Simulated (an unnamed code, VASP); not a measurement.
Two plane-wave programs on La2Ta

The input INCAR:

```
SYSTEM = La2Ta
  ALGO = Fast
  EDIFF = 1E-7
  ENCUT = 520
  GGA = PE
  ISIF = 2
  ISMEAR = 0
  LASPH = .TRUE.
  LCHARG = .TRUE.
  LELF = .TRUE.
  LREAL = .FALSE.
  LVHAR = .TRUE.
  LWAVE = .FALSE.
  NBANDS = 42
  NELM = 100
  PREC = Accurate
  SIGMA = 0.2
```

KPOINTS

```
k-points
0
G
  6 4 4
  0 0 0
```

POSCAR

```
La2Ta
1.0
    0.0000000000      0.0000000000     -3.3979029117
    2.6781230841     -4.6386452506      0.0000000000
   -8.0343692523     -4.6386452506      0.0000000000
La Ta
4 2
Direct
    0.5000000000      1.0000000000      1.0000000000
    0.5000000000      0.5000000000      0.5000000000
    0.0000000000      0.5000000000      0.8333333333
    0.0000000000      0.0000000000      0.3333333333
    0.5000000000      0.0000000000      0.6666666667
    0.5000000000      0.5000000000      0.1666666667
```

Input for the unnamed code:

```yaml
crystal:
  lattice:
    - [0.0, 0.0, -3.3979029117]
    - [2.6781230841, -4.6386452506, 0.0]
    - [-8.0343692523, -4.6386452506, 0.0]
  atoms:
    - { symbol: La, position: [0.5, 1.0, 1.0] }
    - { symbol: La, position: [0.5, 0.5, 0.5] }
    - { symbol: La, position: [0.0, 0.5, 0.8333333333] }
    - { symbol: La, position: [0.0, 0.0, 0.3333333333] }
    - { symbol: Ta, position: [0.5, 0.0, 0.6666666667] }
    - { symbol: Ta, position: [0.5, 0.5, 0.1666666667] }
basis:
  ecutwfc: 420
kpoints:
  mp_grid: { grid: [6, 4, 4] }
hamiltonian:
  xc: pbe
scf:
  occupations: { method: gaussian, width: 0.2 }
  lower_state_search: "off"
output:
  forces: true
  stress: true
  eigenvalues: true
```

Alike in both runs: task single point; functional PBE; k mesh 6 × 4 × 4; occupations gaussian, width 0.2 eV; no spin polarisation.

```csv
,VASP,unnamed code
version,VASP 6.6.1,unnamed code
potentials or method,"VASP PAW PBE potentials, release 64 (La, Ta_pv)","scalar-relativistic, plane waves, PAW"
plane-wave cutoff (eV),520,420
valence electrons in the cell,66,70
```

The unnamed code gave:

* gap on the k mesh at the Fermi level (eV): none
* pressure (GPa): 0.1
* traceless stress, the component that is largest in VASP (GPa): -0.38
* rms of the force components (eV/Å): 0.021

Task: Estimate VASP's values.

Result: gap on the k mesh at the Fermi level (eV): none; pressure (GPa): 0.2; traceless stress, the component that is largest in VASP (GPa): -0.33; rms of the force components (eV/Å): 0.021.

Atom by atom the forces differ by 0.000 eV/Å (rms over components). A gap of «none» marks a metal or a gap that the smearing closes. VASP's potentials hold 66 valence electrons a cell and the unnamed code's 70, so a difference there can come from the potentials and not from the codes.

Spin-orbit coupling is off throughout.

Run times:

|  | unnamed code | VASP |
| --- | --- | --- |
| wall time | 24 s | not given |
| run on | 1 thread | 1 core |
| processor | Arm Neoverse V1 | Intel Xeon Platinum 8488C (Sapphire Rapids) |
| launch command | `dft run input.yaml --threads 1 --pin off --max-ram 2560MiB --backend cpu --events-out ev --progress --plain --runs-dir out` | `mpirun -np 1 vasp_std > vasp.out` |

Each run was timed once on a host shared with other jobs, which can slow it. A time includes anything else that the run computed. The unnamed code was a development build. These times show the scale of the cost.
